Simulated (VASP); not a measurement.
# LuH2WN (P1) in VASP: single point with PBE

Aim: the single point of LuH2WN with PBE.

Everything below comes from runs of VASP 6.6.1. Logs are shortened: lines on timing, memory, paths and dates and some standing lists are left out, and cuts for length are marked.

### Step 1. The cell of the first run

The typed cell holds 5 atoms: a = 3.298 Å, b = 3.355 Å, c = 5.973 Å, α = 89.79°, β = 91.34°, γ = 59.94°.

### Step 2. Single point, PBE

File INCAR:

```
  PREC = Accurate
  ENCUT = 520
  EDIFF = 1E-6
  ISMEAR = 0
  SIGMA = 0.1
  LREAL = F
  LASPH = T
  NELM = 120
  ALGO = Normal
  ISIF = 2
  LWAVE = F
  LCHARG = T
  GGA = PE
  LELF = T
  LVHAR = T
  NBANDS = 31
  GGA_COMPAT = F
```

File KPOINTS:

```
Automatic mesh
0
Gamma
  5 5 3
```

File POSCAR:

```
LuH2WN
1.0
    3.2980030000      0.0182980000     -0.0387910000
    1.6648490000      2.9129290000      0.0059150000
   -0.0699870000      0.0527310000      5.9720460000
Lu N W H
1 1 1 2
Direct
    0.7067894088      0.8788360282      0.3283877507
    0.0906046776      0.1235082131      0.0932176502
    0.0637973207      0.8018650986      0.7019312527
    0.4575132678      0.1297083406      0.8329679933
    0.7359567815      0.4629010470      0.6056698893
```

Potentials or basis: VASP PAW PBE potentials, release 64 (Lu, N, W_sv, H).

Run with:

```
$ cat potpaw_PBE.64/Lu/POTCAR potpaw_PBE.64/N/POTCAR potpaw_PBE.64/W_sv/POTCAR potpaw_PBE.64/H/POTCAR > POTCAR
$ mpirun -np 1 vasp_std > vasp.out
```

OUTCAR:

```text
PREC = Accurate
   ENCUT = 520
   EDIFF = 1E-6
   ISMEAR = 0
   LREAL = F
   LASPH = T
   NELM = 120
   ISIF = 2
   GGA = PE

 ion  position               nearest neighbor table
   1  0.707  0.879  0.328-   5 2.13   2 2.23   2 2.32   3 2.45   2 2.63   3 3.21   3 3.57
   2  0.091  0.124  0.093-   1 2.23   1 2.32   3 2.60   1 2.63
   3  0.064  0.802  0.702-   4 1.92   5 1.99   5 2.00   5 2.02   4 2.10   1 2.45   2 2.60   1 3.21
                             1 3.57
   4  0.458  0.130  0.833-   3 1.92   3 2.10
   5  0.736  0.463  0.606-   3 1.99   3 2.00   3 2.02   1 2.13

  LATTYP: Found a triclinic cell.
 ALAT       =     3.3238651056
 B/A-ratio  =     1.0094068688
 C/A-ratio  =     1.7969107246
 COS(alpha) =     0.0036133511
 COS(beta)  =     0.0268945971
 COS(gamma) =     0.5122991924

  Lattice vectors:

 A1 = (   1.6331540000,  -2.8946310000,  -0.0447060000)
 A2 = (  -1.6648490000,  -2.9129290000,  -0.0059150000)
 A3 = (   0.0699870000,  -0.0527310000,  -5.9720460000)

Analysis of symmetry for initial positions (statically):
=====================================================================
 Subroutine PRICEL returns:
 Original cell was already a primitive cell.

 Routine SETGRP: Setting up the symmetry group for a
 triclinic supercell.

 Subroutine GETGRP returns: Found  1 space group operations
 (whereof  1 operations were pure point group operations)
 out of a pool of  2 trial point group operations.

The static configuration has the point symmetry C_1 .

Analysis of symmetry for dynamics (positions and initial velocities):
=====================================================================
 Subroutine PRICEL returns:
 Original cell was already a primitive cell.

 Routine SETGRP: Setting up the symmetry group for a
 triclinic supercell.

 Subroutine GETGRP returns: Found  1 space group operations
 (whereof  1 operations were pure point group operations)
 out of a pool of  2 trial point group operations.

The dynamic configuration has the point symmetry C_1 .

 Subroutine INISYM returns: Found  1 space group operations
 (whereof  1 operations are pure point group operations),
 and found     1 'primitive' translations

----------------------------------------------------------------------------------------

                                     Primitive cell

  volume of cell :      57.1783

  direct lattice vectors                    reciprocal lattice vectors
     3.298003000  0.018298000 -0.038791000     0.304238590 -0.173894209  0.005100825
     1.664849000  2.912929000  0.005915000    -0.001946928  0.344416038 -0.003063885
    -0.069987000  0.052731000  5.972046000     0.001978088 -0.001470644  0.167482968

  length of vectors
     3.298281878  3.355132268  5.972688856     0.350465881  0.344435168  0.167501105

  position of ions in fractional coordinates (direct lattice)
     0.706789409  0.878836028  0.328387751
     0.090604678  0.123508213  0.093217650
     0.063797321  0.801865099  0.701931253
     0.457513268  0.129708341  0.832967993
     0.735956782  0.462901047  0.605669889

  ion indices of the primitive-cell ions
   primitive index   ion index
                 1           1
                 2           2
                 3           3
                 4           4
                 5           5

----------------------------------------------------------------------------------------

 KPOINTS: Automatic mesh

Automatic generation of k-mesh.
 Grid dimensions read from file:
 generate k-points for:    5    5    3

 Generating k-lattice:

  Cartesian coordinates                     Fractional coordinates (reciprocal lattice)
     0.060847718 -0.034778842  0.001020165     0.200000000  0.000000000  0.000000000
    -0.000389386  0.068883208 -0.000612777     0.000000000  0.200000000  0.000000000
     0.000659363 -0.000490215  0.055827656    -0.000000000 -0.000000000  0.333333333

  Length of vectors
     0.070093176  0.068887034  0.055833702

  Shift w.r.t. Gamma in fractional coordinates (k-lattice)
     0.000000000  0.000000000  0.000000000

 Subroutine IBZKPT returns following result:
 ===========================================

 Found     38 irreducible k-points:

 Following reciprocal coordinates:
            Coordinates               Weight
  0.000000  0.000000  0.000000      1.000000
  0.200000  0.000000 -0.000000      2.000000
  0.400000  0.000000 -0.000000      2.000000
  0.000000  0.200000  0.000000      2.000000
  0.200000  0.200000  0.000000      2.000000
  0.400000  0.200000  0.000000      2.000000
[... 16 lines left out ...]
 -0.200000  0.200000  0.333333      2.000000
  0.000000  0.400000  0.333333      2.000000
 [... further k-points ...]
   k-points           NKPTS =     38   k-points in BZ     NKDIM =     38   number of bands    NBANDS=     31
   number of dos      NEDOS =    301   number of ions     NIONS =      5
   total plane-waves  NPLWV =  37632
   dimension x,y,z NGX =    28 NGY =   28 NGZ =   48
   dimension x,y,z NGXF=    56 NGYF=   56 NGZF=   96
   ions per type =               1   1   1   2
   NGX,Y,Z   is equivalent  to a cutoff of  14.11, 13.87, 13.36 a.u.
   NGXF,Y,Z  is equivalent  to a cutoff of  28.23, 27.75, 26.72 a.u.
 SYSTEM =  unknown system
   PREC   = accura    normal or accurate (medium, high low for compatibility)
   ISTART =      0    job   : 0-new  1-cont  2-samecut
   ICHARG =      2    charge: 1-file 2-atom 10-const
   ISPIN  =      1    spin polarized calculation?
   LNONCOLLINEAR =      F non collinear calculations
   LSORBIT =      F    spin-orbit coupling
   LASPH  =      T    aspherical Exc in radial PAW
   ENCUT  =  520.0 eV  38.22 Ry    6.18 a.u.   6.13  6.24 11.11*2*pi/ulx,y,z
   NELM   =    120;   NELMIN=  2; NELMDL= -5     # of ELM steps
   EDIFF  = 0.1E-05   stopping-criterion for ELM
   LREAL  =      F    real-space projection
   EDIFFG = 0.1E-04   stopping-criterion for IOM
   NSW    =      0    number of steps for IOM
   IBRION =     -1    ionic relax: 0-MD 1-quasi-New 2-CG
   NFREE  =      0    steps in history (QN), initial steepest desc. (CG)
   ISIF   =      2    stress and relaxation
   ISYM   =      2    0-nonsym 1-usesym 2-fastsym
   POTIM  = 0.5000    time-step for ionic-motion
   TEBEG  =    0.0;   TEEND  =   0.0 temperature during run
   PSTRESS=    0.0 pullay stress
   NELECT =      46.0000    total number of electrons
   NUPDOWN=      -1.0000    fix difference up-down
   EMIN   =  10.00;   EMAX   =-10.00  energy-range for DOS
   EFERMI =   0.00;   METHOD = LEGACY
   ISMEAR =     0;   SIGMA  =   0.10  broadening in eV -4-tet -1-fermi 0-gaus
   EFERMI_NEDOS =   21; number of points for ismear=-14 and -15
   IALGO  =     38    algorithm
   IMIX   =      4    mixing-type and parameters
     AMIX     =   0.40;   BMIX     =  1.00
     AMIX_MAG =   1.60;   BMIX_MAG =  1.00
  volume/ion in A,a.u.               =      11.44        77.17
  Fermi-wavevector in a.u.,A,eV,Ry     =   1.522593  2.877283 31.542237  2.318289
  Thomas-Fermi vector in A             =   2.631151
   LORBIT       =      0    0 simple, 1 ext, 2 COOP (PROOUT), +10 PAW based schemes
   GGA     = PE    functional components
   LHFCALC =     F    Hartree Fock is set to
   AEXX    =    0.0000 exact exchange contribution
   IVDW    =     0    specifies the selected vdW correction
   LEPSILON=     F    determine dielectric tensor
   LRPA    =     F    only Hartree local field effects (RPA)
 non-spin polarized calculation
 Gauss-broadening in eV      SIGMA  =   0.10
  energy-cutoff  :      520.00
  volume of cell :       57.18
 maximum number of plane-waves:      1554
 NGX is ok and might be reduce to    28
   NGX = 13   NGY = 13   NGZ = 23

 number of electron      46.0000006 magnetization

 Free energy of the ion-electron system (eV)
  ---------------------------------------------------
  ext. energy  EPLUGINS =         0.00000000
  ---------------------------------------------------
  free energy    TOTEN  =       -29.67857776 eV

  energy without entropy =      -29.66147945  energy(sigma->0) =      -29.67002860

 E-fermi :   4.5088     XC(G=0): -11.6977

 val. band max:        4.4950599526   @ k =   0.2000   0.2000   0.3333
 cond. band min:       4.5156821863   @ k =   0.4000   0.2000   0.3333
 fundamental gap:      0.0206222337
 Fermi energy:         4.5088364971

 k-point     1 :       0.0000    0.0000    0.0000
  band No.  band energies     occupation
      1     -69.7733      2.00000
      2     -50.6283      2.00000
      3     -34.0293      2.00000
      4     -33.9578      2.00000
      5     -33.8226      2.00000
      6     -21.5108      2.00000
[... 23 lines left out ...]
     30      10.1278      0.00000
     31      11.2467      0.00000

 k-point     2 :       0.2000    0.0000   -0.0000
  band No.  band energies     occupation
      1     -69.7700      2.00000
      2     -50.6154      2.00000
      3     -34.0439      2.00000
      4     -33.9717      2.00000
      5     -33.8784      2.00000
      6     -21.4896      2.00000
[... 23 lines left out ...]
     30      10.6461      0.00000
     31      11.9115      0.00000

 k-point     3 :       0.4000    0.0000   -0.0000
  band No.  band energies     occupation
      1     -69.7647      2.00000
      2     -50.5944      2.00000
      3     -34.0998      2.00000
      4     -34.0099      2.00000
      5     -33.9180      2.00000
      6     -21.6559      2.00000
[... 23 lines left out ...]
     30      11.6515      0.00000
     31      11.9614      0.00000

 k-point     4 :       0.0000    0.2000    0.0000
  band No.  band energies     occupation
      1     -69.7704      2.00000
      2     -50.6169      2.00000
      3     -34.0439      2.00000
      4     -33.9958      2.00000
      5     -33.8459      2.00000
      6     -21.4906      2.00000
[... 635 lines left out ...]
     30      11.6113      0.00000
     31      11.9490      0.00000

 k-point    23 :      -0.2000    0.2000    0.3333
  band No.  band energies     occupation
      1     -69.7662      2.00000
      2     -50.6002      2.00000
      3     -34.0605      2.00000
      4     -34.0378      2.00000
      5     -33.8950      2.00000
      6     -21.5899      2.00000
[... 23 lines left out ...]
     30      11.3732      0.00000
     31      11.8739      0.00000

 k-point    24 :       0.0000    0.4000    0.3333
  band No.  band energies     occupation
      1     -69.7658      2.00000
      2     -50.5985      2.00000
      3     -34.1263      2.00000
      4     -34.0120      2.00000
      5     -33.8674      2.00000
      6     -21.7042      2.00000
[... 23 lines left out ...]
     30      10.9815      0.00000
     31      11.9676      0.00000

 [... further k-points ...]

------------------------ aborting loop because EDIFF is reached ----------------------------------------

  FORCE on cell =-STRESS in cart. coord.  units (eV):
  Direction    XX          YY          ZZ          XY          YZ          ZX
  --------------------------------------------------------------------------------------
  -------------------------------------------------------------------------------------
  Total       -1.5732412     -5.6744135     -0.1529252     -0.5852673     -3.1655332      2.0624477
  in kB      -44.0833842   -159.0012751     -4.2850765    -16.3996225    -88.7005888     57.7913151
  external PRESSURE =     -69.1232453 kB  Pullay stress =       0.0000000 kB

 VOLUME and BASIS-vectors are now :
 -----------------------------------------------------------------------------
  energy-cutoff  :      520.00
  volume of cell :       57.18
      direct lattice vectors                 reciprocal lattice vectors
     3.298003000  0.018298000 -0.038791000     0.304238590 -0.173894209  0.005100825
     1.664849000  2.912929000  0.005915000    -0.001946928  0.344416038 -0.003063885
    -0.069987000  0.052731000  5.972046000     0.001978088 -0.001470644  0.167482968

 POSITION                                       TOTAL-FORCE (eV/Angst)
 -----------------------------------------------------------------------------------
      3.77114      2.59024      1.93893        -2.263535      0.192810     -6.033106
      0.49791      0.36634      0.55392         0.097128     -0.505527      1.003234
      1.49626      2.37396      4.19423         2.120502      0.480350      5.048385
      1.66653      0.43013      4.95754        -0.021355      0.036785     -0.424996
      3.15546      1.39380      3.59128         0.067261     -0.204418      0.406483
 -----------------------------------------------------------------------------------
    total drift:                                0.000033     -0.000452      0.000450

  FREE ENERGIE OF THE ION-ELECTRON SYSTEM (eV)
  ---------------------------------------------------
  free  energy   TOTEN  =       -29.6785777612 eV

  energy  without entropy=      -29.6614794453  energy(sigma->0) =      -29.67002860
```

Run time: 2 min. Hardware: 1 thread of Intel Xeon (Emerald Rapids), shared host; peak memory 0.24 GiB.

Results:

* Free energy: -29.6786 eV
* Pressure: -6.9 GPa
* Largest force: 6.447 eV/Å
* Band gap on the k mesh: zero (bands 23 and 24 overlap by 0.70 eV)

Forces on the atoms (eV/Å):
```
Lu  -2.264  0.193 -6.033
N    0.097 -0.506  1.003
W    2.121  0.480  5.048
H   -0.021  0.037 -0.425
H    0.067 -0.204  0.406
```

Stress tensor (GPa, compression positive):
```
 -4.41  -1.64   5.78
 -1.64 -15.90  -8.87
  5.78  -8.87  -0.43
```

Levels at points of the mesh, in eV from the Fermi level:
| k point | band 19 | band 20 | band 21 | band 22 | band 23 | band 24 | band 25 | band 26 | band 27 | band 28 |
| --- | --- | --- | --- | --- | --- | --- | --- | --- | --- | --- |
| (0.00, 0.00, 0.00) | -1.72 | -1.45 | -1.40 | -1.04 | -0.40 | -0.23 | 0.40 | 1.38 | 3.26 | 3.96 |

Caveat: the k points lie up to 0.44 Å⁻¹ apart, too coarse for converged energies and pressures of a metal; spin-orbit coupling is left out, which moves the levels of the heavy elements; forces of over 1 eV/Å act on the atoms, so gaps and moduli don't describe the material at rest.

The gap in the log of VASP goes by the Fermi energy; the results here count the filled bands.